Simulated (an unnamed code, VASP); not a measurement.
Ni in VASP and in the unnamed code

```xyz
4
Lattice="2.5251 0.0000 0.0000 -1.2625 2.1868 0.0000 0.0000 0.0000 8.2801" Properties=species:S:1:pos:R:3 pbc="T T T"
Ni   -1.2625    2.1868    0.0000
Ni   -1.2625    2.1868    4.1400
Ni    0.0000    1.4579    2.0700
Ni    1.2625    0.7289    6.2100
```

Alike in both runs: functional BLYP; k mesh 14 × 14 × 4; occupations fermi-dirac, width 0.1 eV; no spin polarisation.

The unnamed code relaxed the structure, and its values are those at the end. VASP's run is a single point on that final structure, the one shown.

```csv
,VASP,unnamed code
version,VASP 6.6.1,unnamed code
potentials or method,"VASP PAW PBE potentials, release 64 (Ni)","plane waves (420 eV) with PAW, scalar-relativistic"
plane-wave cutoff (eV),520,420
valence electrons in the cell,40,72
```

```csv
,VASP,unnamed code,unnamed code less VASP
pressure (GPa),0.2,0.0,-0.19
```

VASP's potentials were made for PBE, not for BLYP. VASP's potentials hold 40 valence electrons a cell and the unnamed code's 72, so a difference there can come from the potentials and not from the codes.

Run times:

|  | VASP | unnamed code |
| --- | --- | --- |
| wall time | not given | 28 s |
| run on | 1 core | 2 threads |
| processor | Intel Xeon 6975P-C (Granite Rapids) | AMD EPYC 7R43 (Zen 3) |
| launch command | `mpirun -np 1 vasp_std > vasp.out` | `dft run input.yaml --threads 2 --pin off --max-ram 5120MiB --backend cpu --events-out ev --progress --plain --runs-dir out` |

Each time is that of a single run on a shared host, so it is rough. The unnamed code's time covers its whole relaxation, of 8 steps. The unnamed code was a development build. These times show the scale of the cost.
